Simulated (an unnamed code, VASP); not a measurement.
**HfSnO4 in VASP and in the unnamed code**

Contents of INCAR:

```
PREC = Accurate
ENCUT = 600
EDIFF = 1E-7
ISMEAR = 0
SIGMA = 0.02
LREAL = F
LASPH = T
NELM = 80
ALGO = Normal
ISIF = 3
LWAVE = F
LCHARG = F
GGA = PE
IBRION = 2
NSW = 100
EDIFFG = -0.01
```

Contents of KPOINTS:

```
regular mesh
0
Gamma
  6 6 8
```

Contents of POSCAR:

```
HfSnO4
1.0
    3.4289041647     -3.4554217470      0.0000000000
    3.4289041647      3.4554217470      0.0000000000
    0.0000000000      0.0000000000      3.2273799877
Hf Sn O
1 1 4
Direct
    0.5000000000      0.5000000000      0.5000000000
    0.0000000000      0.0000000000      0.0000000000
    0.6943616842      0.6943616842      0.0000000000
    0.8056660055      0.1943339945      0.5000000000
    0.1943339945      0.8056660055      0.5000000000
    0.3056383158      0.3056383158      0.0000000000
```

Input for the unnamed code:

```yaml
crystal:
  lattice:
    - [3.4289041647, -3.455421747, 0.0]
    - [3.4289041647, 3.455421747, 0.0]
    - [0.0, 0.0, 3.2273799877]
  atoms:
    - { symbol: Hf, position: [0.5, 0.5, 0.5] }
    - { symbol: Sn, position: [0.0, 0.0, 0.0] }
    - { symbol: O, position: [0.6943616842, 0.6943616842, 0.0] }
    - { symbol: O, position: [0.8056660055, 0.1943339945, 0.5] }
    - { symbol: O, position: [0.1943339945, 0.8056660055, 0.5] }
    - { symbol: O, position: [0.3056383158, 0.3056383158, 0.0] }
basis:
  ecutwfc: 420
kpoints:
  mp_grid: { grid: [6, 6, 8] }
hamiltonian:
  xc: pbe
scf:
  occupations: { method: gaussian, width: 0.02 }
output:
  forces: true
  stress: true
  eigenvalues: true
  write_density: true
  write_potential: true
  elf: true
  volumetric_format: npy
relax:
  adjacent_minimum: "off"
  f_tol: 0.01
  max_steps: 80
  cell: { stress_tol: 0.05 }
```

Alike in both runs: task relaxation of cell and atoms; functional PBE; k mesh 6 × 6 × 8; occupations gaussian, width 0.02 eV; no spin polarisation.

|  | VASP | unnamed code |
| --- | --- | --- |
| version | VASP 6.6.1 | unnamed code |
| potentials or method | VASP PAW PBE potentials, release 64 (Hf_pv, Sn_d, O) | scalar-relativistic, plane waves, PAW |
| plane-wave cutoff (eV) | 600 | 420 |
| valence electrons in the cell | 48 | 64 |

The unnamed code gave:

| Property | Result |
| --- | --- |
| gap on the k mesh at the Fermi level, each at its own relaxed structure (eV) | 2.16 |
| relaxed volume (Å³/atom) | 12.75 |
| relaxed length of the cell vector where the two differ most in proportion (Å) | 4.868 |

Q: Estimate VASP's values.

A: gap on the k mesh at the Fermi level, each at its own relaxed structure (eV): 2.16; relaxed volume (Å³/atom): 12.67; relaxed length of the cell vector where the two differ most in proportion (Å): 4.858.

VASP's potentials hold 48 valence electrons a cell and the unnamed code's 64, so a difference there can come from the potentials and not from the codes.

Spin-orbit coupling is off throughout.

Run times:

|  | VASP | unnamed code |
| --- | --- | --- |
| wall time | not given | 16 s |
| run on | 1 core | 1 thread |
| processor | Intel Xeon Platinum 8488C (Sapphire Rapids) | Intel Xeon 6975P-C (Granite Rapids) |
| launch command | `mpirun -np 1 vasp_std > vasp.out` | `dft run input.yaml --threads 1 --pin off --max-ram 2560MiB --backend cpu --events-out ev --progress --plain --runs-dir out` |

Each time is that of a single run on a host shared with other jobs, which can slow it. The unnamed code's time covers its whole relaxation, of 3 steps. The unnamed code was a development build.
